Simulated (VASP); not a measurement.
# Be (Fd-3m) in VASP: settings compared

The runs below take Be through single point, with RPBE, revPBE, PBEsol.

Everything below comes from runs of VASP 6.6.1. Logs are shortened: lines on timing, memory, paths and dates and some standing lists are left out, and cuts for length are marked.

## (1) The cell of the first run

The structure is cubic, space group Fd-3m (No. 227). Conventional cell: a = 4.617 Å, b = 4.617 Å, c = 4.617 Å, α = 90.00°, β = 90.00°, γ = 90.00°. Within 2.6 Å of Be (site symmetry -43m) lie 4 Be at 2.00 Å.

This isn't the form of Be at room conditions, which is hcp.

## (2) Single point, RPBE

INCAR

```
SYSTEM = Be
ALGO = Normal
EDIFF = 1E-6
ENCUT = 600
GGA = RP
GGA_COMPAT = .False.
ISIF = 2
ISMEAR = -1
LASPH = .True.
LCHARG = .False.
LREAL = .False.
LWAVE = .False.
NBANDS = 9
NELM = 120
PREC = Accurate
SIGMA = 0.05
```

KPOINTS

```
k-points
0
Gamma
  15 15 15
  0 0 0
```

POSCAR

```
Be
1.0
    0.0000000000      2.3083146653      2.3083146653
    2.3083146653      0.0000000000      2.3083146653
    2.3083146653      2.3083146653      0.0000000000
Be
2
Direct
   -0.1250000000     -0.1250000000     -0.1250000000
    0.1250000000      0.1250000000      0.1250000000
```

Potentials or basis: VASP PAW PBE potentials, release 64 (Be).

Started as:

```console
> cat potpaw_PBE.64/Be/POTCAR > POTCAR
> mpirun -np 1 vasp_std > vasp.out
```

OUTCAR:

```text
SYSTEM = Be
   EDIFF = 1E-6
   ENCUT = 600
   GGA = RP
   ISIF = 2
   ISMEAR = -1
   LASPH = .True.
   LREAL = .False.
   NELM = 120
   PREC = Accurate

 ion  position               nearest neighbor table
   1  0.875  0.875  0.875-   2 2.00   2 2.00   2 2.00   2 2.00
   2  0.125  0.125  0.125-   1 2.00   1 2.00   1 2.00   1 2.00

  LATTYP: Found a face centered cubic cell.
 ALAT       =     4.6166293306

  Lattice vectors:

 A1 = (   0.0000000000,   2.3083146653,   2.3083146653)
 A2 = (   2.3083146653,   0.0000000000,   2.3083146653)
 A3 = (   2.3083146653,   2.3083146653,   0.0000000000)

Analysis of symmetry for initial positions (statically):
=====================================================================
 Subroutine PRICEL returns:
 Original cell was already a primitive cell.

 Routine SETGRP: Setting up the symmetry group for a
 face centered cubic supercell.

 Subroutine GETGRP returns: Found 48 space group operations
 (whereof 12 operations were pure point group operations)
 out of a pool of 48 trial point group operations.

The static configuration has the point symmetry D_3d.
 The point group associated with its full space group is O_h .

Analysis of symmetry for dynamics (positions and initial velocities):
=====================================================================
 Subroutine PRICEL returns:
 Original cell was already a primitive cell.

 Routine SETGRP: Setting up the symmetry group for a
 face centered cubic supercell.

 Subroutine GETGRP returns: Found 48 space group operations
 (whereof 12 operations were pure point group operations)
 out of a pool of 48 trial point group operations.

The dynamic configuration has the point symmetry D_3d.
 The point group associated with its full space group is O_h .

 Subroutine INISYM returns: Found 48 space group operations
 (whereof 12 operations are pure point group operations),
 and found     1 'primitive' translations

----------------------------------------------------------------------------------------

                                     Primitive cell

  volume of cell :      24.5989

  direct lattice vectors                    reciprocal lattice vectors
     0.000000000  2.308314665  2.308314665    -0.216608250  0.216608250  0.216608250
     2.308314665  0.000000000  2.308314665     0.216608250 -0.216608250  0.216608250
     2.308314665  2.308314665  0.000000000     0.216608250  0.216608250 -0.216608250

  length of vectors
     3.264449906  3.264449906  3.264449906     0.375176494  0.375176494  0.375176494

  position of ions in fractional coordinates (direct lattice)
     0.875000000  0.875000000  0.875000000
     0.125000000  0.125000000  0.125000000

  ion indices of the primitive-cell ions
   primitive index   ion index
                 1           1
                 2           2

----------------------------------------------------------------------------------------

 KPOINTS: k-points

Automatic generation of k-mesh.
 Grid dimensions read from file:
 generate k-points for:   15   15   15

 Generating k-lattice:

  Cartesian coordinates                     Fractional coordinates (reciprocal lattice)
    -0.014440550  0.014440550  0.014440550     0.066666667  0.000000000  0.000000000
     0.014440550 -0.014440550  0.014440550     0.000000000  0.066666667  0.000000000
     0.014440550  0.014440550 -0.014440550     0.000000000  0.000000000  0.066666667

  Length of vectors
     0.025011766  0.025011766  0.025011766

  Shift w.r.t. Gamma in fractional coordinates (k-lattice)
     0.000000000  0.000000000  0.000000000

 Subroutine IBZKPT returns following result:
 ===========================================

 Found    120 irreducible k-points:

 Following reciprocal coordinates:
            Coordinates               Weight
  0.000000  0.000000  0.000000      1.000000
  0.066667  0.000000  0.000000      8.000000
  0.133333  0.000000  0.000000      8.000000
  0.200000  0.000000  0.000000      8.000000
  0.266667  0.000000  0.000000      8.000000
  0.333333  0.000000  0.000000      8.000000
[... 16 lines left out ...]
  0.133333  0.133333  0.000000      6.000000
  0.200000  0.133333  0.000000     24.000000
 [... further k-points ...]
   k-points           NKPTS =    120   k-points in BZ     NKDIM =    120   number of bands    NBANDS=      9
   number of dos      NEDOS =    301   number of ions     NIONS =      2
   total plane-waves  NPLWV =  21952
   dimension x,y,z NGX =    28 NGY =   28 NGZ =   28
   dimension x,y,z NGXF=    56 NGYF=   56 NGZF=   56
   ions per type =               2
   NGX,Y,Z   is equivalent  to a cutoff of  14.26, 14.26, 14.26 a.u.
   NGXF,Y,Z  is equivalent  to a cutoff of  28.52, 28.52, 28.52 a.u.
 SYSTEM =  Be
   PREC   = accura    normal or accurate (medium, high low for compatibility)
   ISTART =      0    job   : 0-new  1-cont  2-samecut
   ICHARG =      2    charge: 1-file 2-atom 10-const
   ISPIN  =      1    spin polarized calculation?
   LNONCOLLINEAR =      F non collinear calculations
   LSORBIT =      F    spin-orbit coupling
   LASPH  =      T    aspherical Exc in radial PAW
   ENCUT  =  600.0 eV  44.10 Ry    6.64 a.u.   6.52  6.52  6.52*2*pi/ulx,y,z
   NELM   =    120;   NELMIN=  2; NELMDL= -5     # of ELM steps
   EDIFF  = 0.1E-05   stopping-criterion for ELM
   LREAL  =      F    real-space projection
   EDIFFG = 0.1E-04   stopping-criterion for IOM
   NSW    =      0    number of steps for IOM
   IBRION =     -1    ionic relax: 0-MD 1-quasi-New 2-CG
   NFREE  =      0    steps in history (QN), initial steepest desc. (CG)
   ISIF   =      2    stress and relaxation
   ISYM   =      2    0-nonsym 1-usesym 2-fastsym
   POTIM  = 0.5000    time-step for ionic-motion
   TEBEG  =    0.0;   TEEND  =   0.0 temperature during run
   PSTRESS=    0.0 pullay stress
   NELECT =       4.0000    total number of electrons
   NUPDOWN=      -1.0000    fix difference up-down
   EMIN   =  10.00;   EMAX   =-10.00  energy-range for DOS
   EFERMI =   0.00;   METHOD = LEGACY
   ISMEAR =    -1;   SIGMA  =   0.05  broadening in eV -4-tet -1-fermi 0-gaus
   EFERMI_NEDOS =   21; number of points for ismear=-14 and -15
   IALGO  =     38    algorithm
   IMIX   =      4    mixing-type and parameters
     AMIX     =   0.40;   BMIX     =  1.00
     AMIX_MAG =   1.60;   BMIX_MAG =  1.00
  volume/ion in A,a.u.               =      12.30        83.00
  Fermi-wavevector in a.u.,A,eV,Ry     =   0.893559  1.688581 10.863536  0.798447
  Thomas-Fermi vector in A             =   2.015652
   LORBIT       =      0    0 simple, 1 ext, 2 COOP (PROOUT), +10 PAW based schemes
   GGA     = RP    functional components
   LHFCALC =     F    Hartree Fock is set to
   AEXX    =    0.0000 exact exchange contribution
   IVDW    =     0    specifies the selected vdW correction
   LEPSILON=     F    determine dielectric tensor
   LRPA    =     F    only Hartree local field effects (RPA)
 non-spin polarized calculation
  energy-cutoff  :      600.00
  volume of cell :       24.60
 maximum number of plane-waves:       869
 NGX is ok and might be reduce to    28

 number of electron       4.0000000 magnetization

 Free energy of the ion-electron system (eV)
  ---------------------------------------------------
  ext. energy  EPLUGINS =         0.00000000
  ---------------------------------------------------
  free energy    TOTEN  =        -3.67808316 eV

  energy without entropy =       -3.67097329  energy(sigma->0) =       -3.67452823

 E-fermi :   2.8720     XC(G=0):  -9.0753

 val. band max:        2.8636422266   @ k =   0.4667   0.3333   0.0667
 cond. band min:       2.8746927689   @ k =  -0.3333   0.3333   0.1333
 fundamental gap:      0.0110505424
 Fermi energy:         2.8719856098

 k-point     1 :       0.0000    0.0000    0.0000
  band No.  band energies     occupation
      1      -5.2297      2.00000
      2       8.3170      0.00000
      3       8.3170      0.00000
      4       8.3170      0.00000
      5      10.9846      0.00000
      6      10.9846      0.00000
      7      10.9846      0.00000
      8      19.2232      0.00000
      9      19.2502      0.00000

 k-point     2 :       0.0667    0.0000    0.0000
  band No.  band energies     occupation
      1      -5.1555      2.00000
      2       7.6371      0.00000
      3       8.1254      0.00000
      4       8.1254      0.00000
      5      11.2323      0.00000
      6      11.2323      0.00000
      7      11.5228      0.00000
      8      18.8051      0.00000
      9      19.3946      0.00000

 k-point     3 :       0.1333    0.0000    0.0000
  band No.  band energies     occupation
      1      -4.9333      2.00000
      2       6.3089      0.00000
      3       7.7127      0.00000
      4       7.7127      0.00000
      5      11.7682      0.00000
      6      11.7682      0.00000
      7      12.4403      0.00000
      8      18.0637      0.00000
      9      18.7962      0.00000

 k-point     4 :       0.2000    0.0000    0.0000
  band No.  band energies     occupation
      1      -4.5635      2.00000
      2       4.8397      0.00000
      3       7.2759      0.00000
      4       7.2759      0.00000
      5      12.2595      0.00000
      6      12.2595      0.00000
      7      13.2748      0.00000
      8      17.3643      0.00000
      9      18.3628      0.00000

 k-point     5 :       0.2667    0.0000    0.0000
  band No.  band energies     occupation
      1      -4.0473      2.00000
      2       3.3717      0.00009
      3       6.8986      0.00000
      4       6.8986      0.00000
      5      12.4763      0.00000
      6      12.4763      0.00000
      7      13.9508      0.00000
      8      16.7874      0.00000
      9      18.6327      0.00000

 k-point     6 :       0.3333    0.0000    0.0000
  band No.  band energies     occupation
      1      -3.3866      2.00000
      2       1.9645      2.00000
      3       6.6093      0.00000
      4       6.6093      0.00000
      5      12.4222      0.00000
      6      12.4222      0.00000
      7      14.4685      0.00000
      8      16.3517      0.00000
      9      19.5650      0.00000
[... 169 lines left out ...]
 k-point    21 :      -0.1333    0.0667    0.0000
  band No.  band energies     occupation
      1      -4.7605      2.00000
      2       5.8332      0.00000
      3       6.7426      0.00000
      4       7.9189      0.00000
      5      11.6018      0.00000
      6      12.5496      0.00000
      7      12.9046      0.00000
      8      17.1911      0.00000
      9      17.7212      0.00000

 k-point    22 :      -0.0667    0.0667    0.0000
  band No.  band energies     occupation
      1      -5.0320      2.00000
      2       7.1370      0.00000
      3       7.2485      0.00000
      4       8.1965      0.00000
      5      11.2136      0.00000
      6      11.9108      0.00000
      7      12.1056      0.00000
      8      17.9944      0.00000
      9      18.5459      0.00000

 k-point    23 :       0.1333    0.1333    0.0000
  band No.  band energies     occupation
      1      -4.8341      2.00000
      2       6.7127      0.00000
      3       6.7127      0.00000
      4       7.5839      0.00000
      5      10.6962      0.00000
      6      13.0554      0.00000
      7      13.0554      0.00000
      8      15.5304      0.00000
      9      19.9822      0.00000

 k-point    24 :       0.2000    0.1333    0.0000
  band No.  band energies     occupation
      1      -4.5624      2.00000
      2       5.7620      0.00000
      3       6.2373      0.00000
      4       7.2958      0.00000
      5      10.8034      0.00000
      6      13.7400      0.00000
      7      13.7676      0.00000
      8      14.6565      0.00000
      9      20.2755      0.00000

 [... further k-points ...]

------------------------ aborting loop because EDIFF is reached ----------------------------------------

  FORCE on cell =-STRESS in cart. coord.  units (eV):
  Direction    XX          YY          ZZ          XY          YZ          ZX
  --------------------------------------------------------------------------------------
  -------------------------------------------------------------------------------------
  Total        1.8480312      1.8480312      1.8480312     -0.0000000     -0.0000000      0.0000000
  in kB      120.3662835    120.3662835    120.3662835     -0.0000000     -0.0000000      0.0000000
  external PRESSURE =     120.3662835 kB  Pullay stress =       0.0000000 kB

 VOLUME and BASIS-vectors are now :
 -----------------------------------------------------------------------------
  energy-cutoff  :      600.00
  volume of cell :       24.60
      direct lattice vectors                 reciprocal lattice vectors
     0.000000000  2.308314665  2.308314665    -0.216608250  0.216608250  0.216608250
     2.308314665  0.000000000  2.308314665     0.216608250 -0.216608250  0.216608250
     2.308314665  2.308314665  0.000000000     0.216608250  0.216608250 -0.216608250

 POSITION                                       TOTAL-FORCE (eV/Angst)
 -----------------------------------------------------------------------------------
      4.03955      4.03955      4.03955        -0.000000     -0.000000     -0.000000
      0.57708      0.57708      0.57708         0.000000      0.000000      0.000000
 -----------------------------------------------------------------------------------
    total drift:                               -0.000000     -0.000000     -0.000000

  FREE ENERGIE OF THE ION-ELECTRON SYSTEM (eV)
  ---------------------------------------------------
  free  energy   TOTEN  =        -3.6780831620 eV

  energy  without entropy=       -3.6709732935  energy(sigma->0) =       -3.67452823
```

Run time: 50 s. Hardware: 1 thread of Intel Xeon (Emerald Rapids), shared host; peak memory 0.16 GiB.

Results:

- Free energy: -3.6781 eV
- Pressure: 12.0 GPa
- Band gap on the k mesh: zero (bands 2 and 3 overlap by 7.26 eV)

Caveat: the cell stands under pressure; the PAW data sets were made with another functional, which shifts forces and pressure a little.

## (3) Single point, revPBE

This run uses another cell than the first one, of 14.47 Å³/atom.

INCAR

```
ALGO = Normal ; EDIFF = 1E-6
ENCUT = 600 ; GGA = RE
GGA_COMPAT = False ; ISIF = 2
ISMEAR = -1 ; LASPH = True
LCHARG = True ; LELF = True
LREAL = False ; LVHAR = True
LWAVE = False ; NBANDS = 9
NELM = 120 ; PREC = Accurate
SIGMA = 0.05
```

KPOINTS

```
k-points
0
Gamma
  15 15 15
```

POSCAR

```
Be
1.0
    0.0000000000      2.4368120610      2.4368120610
    2.4368120610      0.0000000000      2.4368120610
    2.4368120610      2.4368120610      0.0000000000
Be
2
Direct
   -0.1250000000     -0.1250000000     -0.1250000000
    0.1250000000      0.1250000000      0.1250000000
```

Potentials or basis: VASP PAW PBE potentials, release 64 (Be).

Started as:

```console
> cat potpaw_PBE.64/Be/POTCAR > POTCAR
> mpirun -np 1 vasp_std > vasp.out
```

Run time: 26 s. Hardware: 1 thread of Intel Xeon 8481C, shared host; peak memory 0.16 GiB.

It converged, with:

- Free energy: -3.9222 eV
- Pressure: 1.7 GPa
- Band gap on the k mesh: zero (bands 2 and 3 overlap by 6.33 eV)

Levels at points of the mesh, in eV from the Fermi level:
```csv
k point,band 1,band 2,band 3,band 4,band 5
"(0.00, 0.00, 0.00)",-7.41,4.84,4.84,4.84,7.36
```

Caveat: the PAW data sets were made with another functional, which shifts forces and pressure a little.

(Part 1 of 2 ends here.)

The gap in the log of VASP goes by the Fermi energy; the results here count the filled bands.